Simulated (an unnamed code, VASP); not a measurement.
Cs: VASP beside the unnamed code

Contents of INCAR:

```
SYSTEM = Cs
PREC = Accurate
ENCUT = 500
EDIFF = 1E-6
ISMEAR = 0
SIGMA = 0.05
LREAL = .False.
LASPH = .True.
NELM = 120
ALGO = Normal
ISIF = 2
LWAVE = .False.
LCHARG = .False.
GGA = PS
NBANDS = 10
GGA_COMPAT = .False.
```

The input KPOINTS:

```
Automatic mesh
0
Gamma
  10 10 10
  0 0 0
```

POSCAR

```
Cs
1.0
    0.0000000000      3.6481743180      3.6481743180
    3.6481743180      0.0000000000      3.6481743180
    3.6481743180      3.6481743180      0.0000000000
Cs
1
Direct
    0.0000000000      0.0000000000      0.0000000000
```

Input for the unnamed code:

```yaml
crystal:
  lattice:
    - [0.0, 3.648174318, 3.648174318]
    - [3.648174318, 0.0, 3.648174318]
    - [3.648174318, 3.648174318, 0.0]
  atoms:
    - { symbol: Cs, position: [0.0, 0.0, 0.0] }
basis:
  ecutwfc: 420
  ecutrho_ratio: 4
kpoints:
  mp_grid: { grid: [10, 10, 10] }
hamiltonian:
  xc: pbesol
scf:
  occupations: { method: gaussian, width: 0.05 }
output:
  forces: true
  stress: true
  eigenvalues: true
```

Alike in both runs: task single point; functional PBEsol; k mesh 10 × 10 × 10; occupations gaussian, width 0.05 eV; no spin polarisation.

|  | VASP | unnamed code |
| --- | --- | --- |
| version | VASP 6.6.1 | unnamed code |
| potentials or method | VASP PAW PBE potentials, release 64 (Cs_sv) | scalar-relativistic, plane waves, PAW |
| plane-wave cutoff (eV) | 500 | 420 |
| valence electrons in the cell | 9 | 9 |

```csv
,VASP,unnamed code,unnamed code less VASP
gap on the k mesh at the Fermi level (eV),none,none,-
pressure (GPa),0.3,0.3,+0.01
```

VASP's potentials were made for PBE, not for PBEsol. A gap of «none» marks a metal or a gap that the smearing closes. The functional is the same, so the differences come from potentials, cutoffs and numerics.

Spin-orbit coupling is off throughout.

Cost of the runs:

|  | VASP | unnamed code |
| --- | --- | --- |
| wall time | not given | 4.7 s |
| run on | 1 core | 1 thread |
| processor | AMD EPYC 7R13 | Arm Neoverse N1 |
| launch command | `mpirun -np 1 vasp_std > vasp.out` | `dft run input.yaml --threads 1 --pin off --max-ram 2560MiB --backend cpu --events-out ev --progress --plain --runs-dir out` |

Each run was timed once on a shared host, so it is rough. A time includes anything else that the run computed. The unnamed code was a development build. These times show the scale of the cost.
